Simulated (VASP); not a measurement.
A run of VASP 6.6.1 is set up as follows.

File POSCAR:

```
LiH
1.0
    0.0000000000      2.1451220099      2.1451220099
    2.1451220099      0.0000000000      2.1451220099
    2.1451220099      2.1451220099      0.0000000000
Li H
1 1
Direct
    0.0000000000      0.0000000000      0.0000000000
    0.2500000000      0.2500000000      0.2500000000
```

Contents of INCAR.step1:

```
SYSTEM = LiH
ALGO = Normal ; EDIFF = 1E-5
ENCUT = 650 ; GGA = PE
GGA_COMPAT = .False. ; ISIF = 2
ISMEAR = 0 ; LASPH = .True.
LCHARG = .False. ; LREAL = .False.
LWAVE = .True. ; NBANDS = 9
NELM = 120 ; PREC = Accurate
SIGMA = 0.01
```

File INCAR.step2:

```
SYSTEM = LiH
AEXX = 0.15 ; ALGO = Normal
EDIFF = 1E-6 ; ENCUT = 650
GGA = PE ; GGA_COMPAT = .False.
HFSCREEN = 0.3 ; ISIF = 2
ISMEAR = 0 ; ISTART = 1
LASPH = .True. ; LCHARG = .False.
LHFCALC = .True. ; LREAL = .False.
LWAVE = .False. ; NBANDS = 9
NELM = 120 ; PREC = Accurate
PRECFOCK = Normal ; SIGMA = 0.01
```

The input KPOINTS:

```
k-points
0
Gamma
  4 4 4
  0 0 0
```

Potentials or basis: VASP PAW PBE potentials, release 64 (Li_sv, H).

The run is started by

```sh
$ cat potpaw_PBE.64/Li_sv/POTCAR potpaw_PBE.64/H/POTCAR > POTCAR
$ cp INCAR.step1 INCAR
$ mpirun -np 1 vasp_std > vasp.out
$ cp INCAR.step2 INCAR
$ mpirun -np 1 vasp_std > vasp.out
```

(1) Estimate the pressure.

(2) What does it give for the band gap on the k mesh?

## Answers

(1) -0.5 GPa.

(2) 4.69 eV (least direct gap 5.81 eV).

Caveat: the k points lie up to 0.63 Å⁻¹ apart; the structure was generated, so it needn't be the stable form of LiH; the PAW data sets were made with another functional, which shifts forces and pressure a little.

Time and hardware: the VASP run behind this (2 atoms in its input) took 18 s of wall time on one MPI rank of Intel Xeon Platinum 8259CL (Skylake/Cascade Lake). The host was shared with other jobs, which can slow a run.
